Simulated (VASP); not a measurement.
A run of VASP 6.6.1 is set up as follows.

File INCAR:

```
SYSTEM = C
  ALGO = Normal
  EDIFF = 1E-6
  ENCUT = 1300
  GGA_COMPAT = .FALSE.
  ISIF = 2
  ISMEAR = 0
  LASPH = .TRUE.
  LCHARG = .FALSE.
  LREAL = .FALSE.
  LWAVE = .FALSE.
  NBANDS = 26
  NELM = 120
  PREC = Accurate
  SIGMA = 0.05
```

The input KPOINTS:

```
k-points
0
G
  12 12 4
  0 0 0
```

File POSCAR:

```
C
1.0
    2.4896249417      0.0000000000      0.0000000000
   -1.2448124708      2.1560784454      0.0000000000
    0.0000000000      0.0000000000      8.2142660865
C
8
Direct
    0.0000000000      0.0000000000      0.0943974049
    0.0000000000      0.0000000000      0.5943974049
    0.0000000000      0.0000000000      0.4056025951
    0.0000000000      0.0000000000      0.9056025951
    0.3333333333      0.6666666667      0.1544085368
    0.6666666667      0.3333333333      0.6544085368
    0.3333333333      0.6666666667      0.3455914632
    0.6666666667      0.3333333333      0.8455914632
```

Potentials or basis: VASP PAW LDA potentials, release 64 (C_h).

Launch:

```console
$ cat potpaw_LDA.64/C_h/POTCAR > POTCAR
$ mpirun -np 1 vasp_std > vasp.out
```

Task: Predict the band gap on the k mesh.

Result: 4.43 eV (least direct gap 5.02 eV).

Task: What does it give for the largest force?

Result: 0.873 eV/Å.

Task: Predict the pressure.

Result: 1.4 GPa.

Forces in eV/Å, atoms in the order of the input:
```
C    0.000  0.000 -0.873
C    0.000  0.000 -0.873
C    0.000  0.000  0.873
C    0.000  0.000  0.873
C    0.000  0.000  0.684
C    0.000  0.000  0.684
C    0.000  0.000 -0.684
C    0.000  0.000 -0.684
```

Caveat: the cell differs from its parent crystal (atoms displaced along a vibrational mode). A k mesh can miss the band edges.

The LDA single point behind this (8 atoms in its input) took 2 min on one MPI rank of AMD EPYC 9R45 (Zen 5). The host was shared with other jobs, which can slow a run.
